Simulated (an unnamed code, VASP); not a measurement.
# TiN in VASP and in the unnamed code

```xyz
2
Lattice="0.0000 2.0866 2.0866 2.0866 0.0000 2.0866 2.0866 2.0866 0.0000" Properties=species:S:1:pos:R:3 pbc="T T T"
Ti    0.0000    0.0000    0.0000
N     2.0866    2.0866    2.0866
```

Alike in both runs: functional LDA; k mesh 24 × 24 × 24; occupations fermi-dirac, width 0.15 eV; no spin polarisation.

The unnamed code relaxed the structure, and its values are those at the end. VASP's run is a single point on that final structure, the one shown.

|  | VASP | unnamed code |
| --- | --- | --- |
| version | VASP 6.6.1 | unnamed code |
| potentials or method | VASP PAW LDA potentials, release 64 (Ti_sv, N), cutoff 520 eV | scalar-relativistic, plane waves, PAW |
| valence electrons in the cell | 17 | 17 |

|  | VASP | unnamed code | unnamed code less VASP |
| --- | --- | --- | --- |
| gap on the k mesh at the Fermi level (eV) | none | none | - |
| pressure (GPa) | 1.0 | 0.0 | -1.03 |

LDA's correlation is that of Perdew and Zunger in VASP and of Perdew and Wang (1992) in the unnamed code. A gap of «none» marks a metal or a gap that the smearing closes.

Time and hardware:

|  | VASP | unnamed code |
| --- | --- | --- |
| wall time | not given | 6.5 s |
| run on | 1 core | 4 threads |
| processor | Intel Xeon 6975P-C | Intel Xeon Platinum 8375C (Ice Lake) |
| launch command | `mpirun -np 1 vasp_std > vasp.out` | `dft run input.yaml --threads 4 --pin off --max-ram 10240MiB --backend cpu --events-out ev --progress --plain --runs-dir out` |

Each time is that of a single run on a shared host, so it is rough. The unnamed code's time covers its whole relaxation, of 4 steps. The unnamed code was a development build.
